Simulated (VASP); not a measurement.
Input of a VASP 6.6.1 run:

The input INCAR:

```
PREC = Accurate
ENCUT = 500
EDIFF = 1E-6
ISMEAR = 0
SIGMA = 0.05
LREAL = False
LASPH = True
NELM = 120
ALGO = Normal
ISIF = 2
LWAVE = False
LCHARG = False
NBANDS = 68
GGA_COMPAT = False
```

Contents of KPOINTS:

```
Automatic mesh
0
Gamma
  9 9 6
```

File POSCAR:

```
TaGe2
1.0
    4.9380000000      0.0000000000      0.0000000000
   -2.4690000000      4.2764334439      0.0000000000
    0.0000000000      0.0000000000      6.7300000000
Ta Ge
3 6
Direct
    0.5000000000      0.0000000000      0.5000000000
    0.5000000000      0.5000000000      0.8333333333
    0.0000000000      0.5000000000      0.1666666667
    0.1640000000      0.3280000000      0.5000000000
    0.8360000000      0.1640000000      0.8333333333
    0.6720000000      0.8360000000      0.1666666667
    0.8360000000      0.6720000000      0.5000000000
    0.1640000000      0.8360000000      0.8333333333
    0.3280000000      0.1640000000      0.1666666667
```

Potentials or basis: VASP PAW LDA potentials, release 64 (Ta_pv, Ge_d).

Command:

```sh
$ cat potpaw_LDA.64/Ta_pv/POTCAR potpaw_LDA.64/Ge_d/POTCAR > POTCAR
$ mpirun -np 1 vasp_std > vasp.out
```

**Question.** Predict the pressure.

**Answer.** -3.0 GPa.

**Question.** Predict the band gap on the k mesh.

**Answer.** Zero (an odd number of electrons rules out a gap without spin polarisation).

**Question.** Estimate the largest force.

**Answer.** 0.024 eV/Å.

Stress tensor (GPa, compression positive):
```
-2.85  0.00  0.00
 0.00 -2.85  0.00
 0.00  0.00 -3.36
```

Caveat: the cell stands under tension; spin-orbit coupling is left out, which moves the levels of the heavy elements; an odd number of electrons without spin polarisation forces a metal; a magnetic or distorted state may lie lower.

Cost: the LDA single point behind this (9 atoms in its input) took 6.5 min of wall time on one MPI rank of virtual AMD Turin. The host was shared with other jobs, which can slow a run.
